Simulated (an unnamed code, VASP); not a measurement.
# Two plane-wave programs on WSe2

Contents of INCAR:

```
PREC = Accurate
ENCUT = 520
EDIFF = 1E-6
ISMEAR = 0
SIGMA = 0.05
LREAL = F
LASPH = T
NELM = 60
ALGO = Normal
ISIF = 2
LWAVE = F
LCHARG = F
LDIPOL = T
IDIPOL = 3
DIPOL = 0.5 0.5 0.398
GGA = PE
IVDW = 12
NBANDS = 35
```

File KPOINTS:

```
Automatic mesh
0
Gamma
  9 9 1
```

POSCAR

```
WSe2
1.0
    3.2854928007      0.0000000000      0.0000000000
   -1.6427464003      2.8453202293      0.0000000000
    0.0000000000      0.0000000000     24.2386464730
Se W
4 2
Direct
    0.3333333333      0.6666666667      0.1856539310
    0.3333333333      0.6666666667      0.3246601763
    0.3333333333      1.1666666667      0.4715330639
    0.3333333333      1.1666666667      0.6105393092
    0.6666666667      0.3333333333      0.2551570536
    0.6666666667      0.8333333333      0.5410361865
```

Input for the unnamed code:

```yaml
crystal:
  lattice:
    - [3.2854928007, 0.0, 0.0]
    - [-1.6427464003, 2.8453202293, 0.0]
    - [0.0, 0.0, 24.238646473]
  atoms:
    - { symbol: Se, position: [0.3333333333, 0.6666666667, 0.185653931] }
    - { symbol: W, position: [0.6666666667, 0.3333333333, 0.2551570536] }
    - { symbol: Se, position: [0.3333333333, 0.6666666667, 0.3246601763] }
    - { symbol: Se, position: [0.3333333333, 1.1666666667, 0.4715330639] }
    - { symbol: W, position: [0.6666666667, 0.8333333333, 0.5410361865] }
    - { symbol: Se, position: [0.3333333333, 1.1666666667, 0.6105393092] }
basis:
  ecutwfc: 420
kpoints:
  mp_grid: { grid: [9, 9, 1] }
hamiltonian:
  xc: pbe
  pseudopotentials: { kind: paw, paw: { folder: soft_1 } }
  dispersion: d3bj
scf:
  occupations: { method: gaussian, width: 0.05 }
output:
  forces: true
  eigenvalues: true
efield:
  axis: 3
  dipole_correction: true
  ramp_width: 0.04
```

Alike in both runs: task single point; functional PBE; dispersion D3(BJ); k mesh 9 × 9 × 1; occupations gaussian, width 0.05 eV; no spin polarisation.

|  | VASP | unnamed code |
| --- | --- | --- |
| version | VASP 6.6.1 | unnamed code |
| potentials or method | VASP PAW PBE potentials, release 64 (Se, W_sv) | scalar-relativistic, plane waves, PAW |
| plane-wave cutoff (eV) | 520 | 420 |
| valence electrons in the cell | 52 | 92 |

The unnamed code gave:

- gap on the k mesh at the Fermi level (eV): 1.56
- least direct gap on the mesh (eV): 1.66
- rms of the force components (eV/Å): 0.027

Question: What did VASP give for the same quantities?

Answer: gap on the k mesh at the Fermi level (eV): 1.56; least direct gap on the mesh (eV): 1.66; rms of the force components (eV/Å): 0.043.

VASP's potentials hold 52 valence electrons a cell and the unnamed code's 92, so a difference there can come from the potentials and not from the codes.

Neither program's run includes spin-orbit coupling.

Time and hardware:

- unnamed code: 38 s of wall time on 1 thread of an Arm Neoverse V2, started by `dft run input.yaml --threads 1 --pin off --max-ram 3072MiB --backend cpu --events-out ev --progress --plain --runs-dir out`.

Each time is that of a single run on a host shared with other jobs, which can slow it. A run may also have computed things that aren't shown. The unnamed code was a development build. These times show the scale of the cost.
